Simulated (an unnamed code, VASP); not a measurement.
# TlB in VASP and in the unnamed code

```xyz
4
Lattice="0.0000 3.3687 3.3687 3.3687 0.0000 3.3687 3.3687 3.3687 0.0000" Properties=species:S:1:pos:R:3 pbc="T T T"
Tl    3.3687    3.3687    3.3687
Tl    5.0531    5.0531    5.0531
B     0.0000    0.0000    0.0000
B     1.6844    1.6844    1.6844
```

Alike in both runs: task relaxation of cell and atoms; functional PBE; k mesh 12 × 12 × 12; occupations gaussian, width 0.1 eV; no spin polarisation.

|  | VASP | unnamed code |
| --- | --- | --- |
| version | VASP 6.6.1 | unnamed code |
| potentials or method | VASP PAW PBE potentials, release 64 (Tl_d, B) | scalar-relativistic, plane waves, PAW |
| plane-wave cutoff (eV) | 600 | 420 |
| valence electrons in the cell | 32 | 32 |

|  | VASP | unnamed code | unnamed code less VASP |
| --- | --- | --- | --- |
| gap on the k mesh at the Fermi level, each at its own relaxed structure (eV) | none | none | - |
| relaxed volume (Å³/atom) | 19.86 | 19.84 | -0.019 |
| relaxed length of the cell vector where the two differ most in proportion (Å) | 4.825 | 4.823 | -0.0016 |

A gap of «none» marks a metal or a gap that the smearing closes.

Neither program's run includes spin-orbit coupling.

Time and hardware:

|  | VASP | unnamed code |
| --- | --- | --- |
| wall time | not given | 45 s |
| run on | 1 core | 1 thread |
| processor | Intel Xeon Platinum 8488C (Sapphire Rapids) | Intel Xeon Platinum 8259CL (Skylake/Cascade Lake) |
| launch command | `mpirun -np 1 vasp_std > vasp.out` | `dft run input.yaml --threads 1 --pin off --max-ram 2560MiB --backend cpu --events-out ev --progress --plain --runs-dir out` |

Each run was timed once on a host shared with other jobs, which can slow it. The unnamed code's time covers its whole relaxation, of 5 steps. The unnamed code was a development build.
